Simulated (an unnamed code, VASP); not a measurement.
ZnSnP2: VASP beside the unnamed code

```
Zn Sn P
1.0
    -2.81071    2.81071    5.64167
     2.81071   -2.81071    5.64167
     2.81071    2.81071   -5.64167
Zn Sn P
2 2 4
Direct
  0.75000 0.25000 0.50000
  0.00000 0.00000 0.00000
  0.25000 0.75000 0.50000
  0.50000 0.50000 0.00000
  0.37500 0.35054 0.47554
  0.64946 0.12500 0.02446
  0.10054 0.62500 0.97554
  0.87500 0.89946 0.52446
```

Alike in both runs: functional PBEsol; k mesh 8 × 8 × 8; occupations gaussian, width 0.02 eV; no spin polarisation.

The unnamed code relaxed the structure, and its values are those at the end. VASP's run is a single point on that final structure, the one shown.

```csv
,VASP,unnamed code
version,VASP 6.6.1,unnamed code
potentials or method,"VASP PAW PBE potentials, release 64 (Zn, Sn_d, P)","scalar-relativistic, plane waves, PAW"
plane-wave cutoff (eV),500,420
valence electrons in the cell,72,72
```

The unnamed code gave:

```
gap on the k mesh at the Fermi level (eV) : 0.80
least direct gap on the mesh (eV)         : 0.80
pressure (GPa)                            : 0.0
rms of the force components (eV/Å)        : 0.000
```

**Question.** Which values does VASP return?

**Answer.** gap on the k mesh at the Fermi level (eV): 0.81; least direct gap on the mesh (eV): 0.81; pressure (GPa): 0.1; rms of the force components (eV/Å): 0.010.

VASP's potentials were made for PBE, not for PBEsol.

How long it took:

|  | VASP | unnamed code |
| --- | --- | --- |
| wall time | not given | 46 s |
| run on | 1 core | 4 threads |
| processor | Intel Xeon 6975P-C (Granite Rapids) | Intel Xeon Platinum 8375C (Ice Lake) |
| launch command | `mpirun -np 1 vasp_std > vasp.out` | `dft run input.yaml --threads 4 --pin off --max-ram 10240MiB --backend cpu --events-out ev --progress --plain --runs-dir out` |

Each run was timed once on a host shared with other jobs, which can slow it. The unnamed code's time covers its whole relaxation, of 5 steps. The unnamed code was a development build.
